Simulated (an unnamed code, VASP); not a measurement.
# Two plane-wave programs on WS2

```
W S
1.0
     1.53125    0.88407    5.16987
    -1.53125    0.88407    5.16987
     0.00000   -1.76814    5.16987
W S
1 2
Direct
  0.99934 0.99934 0.99934
  0.75278 0.75278 0.75278
  0.57917 0.57917 0.57917
```

Alike in both runs: task single point; functional PBE; dispersion D3(BJ); k mesh 12 × 12 × 12; occupations gaussian, width 0.05 eV; no spin polarisation.

|  | VASP | unnamed code |
| --- | --- | --- |
| version | VASP 6.6.1 | unnamed code |
| potentials or method | VASP PAW PBE potentials, release 64 (W_sv, S) | scalar-relativistic, plane waves, PAW |
| plane-wave cutoff (eV) | 520 | 420 |
| valence electrons in the cell | 26 | 26 |

The unnamed code gave:

* gap on the k mesh at the Fermi level (eV): none
* rms of the force components (eV/Å): 3.199

Task: Estimate VASP's values.

Result: gap on the k mesh at the Fermi level (eV): none; rms of the force components (eV/Å): 3.188.

Atom by atom the forces differ by 0.011 eV/Å (rms over components). A gap of «none» marks a metal or a gap that the smearing closes.

Neither program's run includes spin-orbit coupling.

How long it took:

|  | VASP | unnamed code |
| --- | --- | --- |
| wall time | not given | 15 s |
| run on | 1 core | 1 thread |
| processor | Intel Xeon 6975P-C (Granite Rapids) | Arm Neoverse V1 |
| launch command | `mpirun -np 1 vasp_std > vasp.out` | `dft run input.yaml --threads 1 --pin off --max-ram 2048MiB --backend cpu --events-out ev --progress --plain --runs-dir out` |

Each time is that of a single run on a shared host, so it is rough. A time includes anything else that the run computed. The unnamed code was a development build. These times show the scale of the cost.
